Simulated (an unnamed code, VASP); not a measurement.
One calculation of Re3Te, two programs

```
CELL_PARAMETERS angstrom
4.23095 0.00000 0.00000
0.00000 4.23095 0.00000
0.00000 0.00000 4.23095
ATOMIC_POSITIONS crystal
Re 0.50000 0.50000 0.00000
Re 0.50000 0.00000 0.50000
Re 0.00000 0.50000 0.50000
Te 0.00000 0.00000 0.00000
```

Alike in both runs: task relaxation of cell and atoms; functional PBE; k mesh 4 × 4 × 4; occupations gaussian, width 0.1 eV; no spin polarisation.

|  | VASP | unnamed code |
| --- | --- | --- |
| version | VASP 6.6.1 | unnamed code |
| potentials or method | VASP PAW PBE potentials, release 64 (Re, Te) | scalar-relativistic, plane waves, PAW |
| plane-wave cutoff (eV) | 600 | 420 |
| valence electrons in the cell | 27 | 61 |

|  | VASP | unnamed code | unnamed code less VASP |
| --- | --- | --- | --- |
| gap on the k mesh at the Fermi level, each at its own relaxed structure (eV) | none | none | - |
| relaxed volume (Å³/atom) | 16.43 | 16.42 | -0.007 |
| relaxed length of the cell vector where the two differ most in proportion (Å) | 4.035 | 4.035 | -0.0005 |

A gap of «none» marks a metal or a gap that the smearing closes. VASP's potentials hold 27 valence electrons a cell and the unnamed code's 61, so a difference there can come from the potentials and not from the codes.

The k mesh is coarse, so the values compare programs but aren't converged. Neither program's run includes spin-orbit coupling.

Time and hardware:

- unnamed code: 5.5 s of wall time on 1 thread of an Intel Xeon 6975P-C (Granite Rapids), started by `dft run input.yaml --threads 1 --pin off --max-ram 2048MiB --backend cpu --events-out ev --progress --plain --runs-dir out`.

Each time is that of a single run on a shared host, so it is rough. The unnamed code's time covers its whole relaxation, of 5 steps. The unnamed code was a development build. These times show the scale of the cost.
